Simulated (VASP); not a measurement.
Set up this calculation in VASP 6.6.1, as the native input.

```
Task                   : single point
Functional             : PBE
Potentials or basis    : VASP PAW PBE potentials, release 64 (Zn, Sn_d, N)
Cutoff                 : 520 eV
k mesh                 : 6 × 6 × 4
Occupations            : gaussian, width 0.1 eV
Spin                   : no spin polarisation
Dipole correction      : no
Further INCAR settings : ALGO = Normal; EDIFF = 1e-06; NBANDS = 32
```

The structure of Zn2SnN2 lies in POSCAR:

```
Zn2SnN2
1.0
    4.2060627900      0.0000000000      0.0000000000
   -2.1030313900      3.6425572200      0.0000000000
    0.0000000000      0.0000000000      5.2748526100
Zn Sn N
2 1 2
Direct
    0.3333333300      0.6666666700      0.8156143500
    0.6666666700      0.3333333300      0.1843856500
    0.0000000000      0.0000000000      0.0000000000
    0.0000000000      0.0000000000      0.6358092600
    0.0000000000      0.0000000000      0.3641907400
```

The cell was built from a structure type or drawn by symmetry, and may not be a known phase.

These files were run (other wordings do the same):

INCAR

```
ALGO = Normal ; EDIFF = 1E-6
ENCUT = 520 ; GGA = PE
ISIF = 2 ; ISMEAR = 0
LASPH = True ; LCHARG = False
LREAL = False ; LWAVE = False
NBANDS = 32 ; NELM = 80
PREC = Accurate ; SIGMA = 0.1
```

KPOINTS

```
k-points
0
Gamma
  6 6 4
```

Potentials or basis: VASP PAW PBE potentials, release 64 (Zn, Sn_d, N).

Command:

```sh
$ cat potpaw_PBE.64/Zn/POTCAR potpaw_PBE.64/Sn_d/POTCAR potpaw_PBE.64/N/POTCAR > POTCAR
$ mpirun -np 1 vasp_std > vasp.out
```

It gave:

| Property | Result |
| --- | --- |
| Pressure | 18.1 GPa |
| Largest force | 9.442 eV/Å |
| Band gap on the k mesh | zero (bands 24 and 25 overlap by 1.02 eV) |

Caveat: the cell stands under pressure; spin-orbit coupling is left out, which moves the levels of the heavy elements; forces of over 1 eV/Å act on the atoms, so gaps and moduli don't describe the material at rest.

It took 42 s on 1 thread of Intel(R) Xeon(R) Platinum 8488C (Sapphire Rapids) (shared host), peak memory 0.22 GiB.
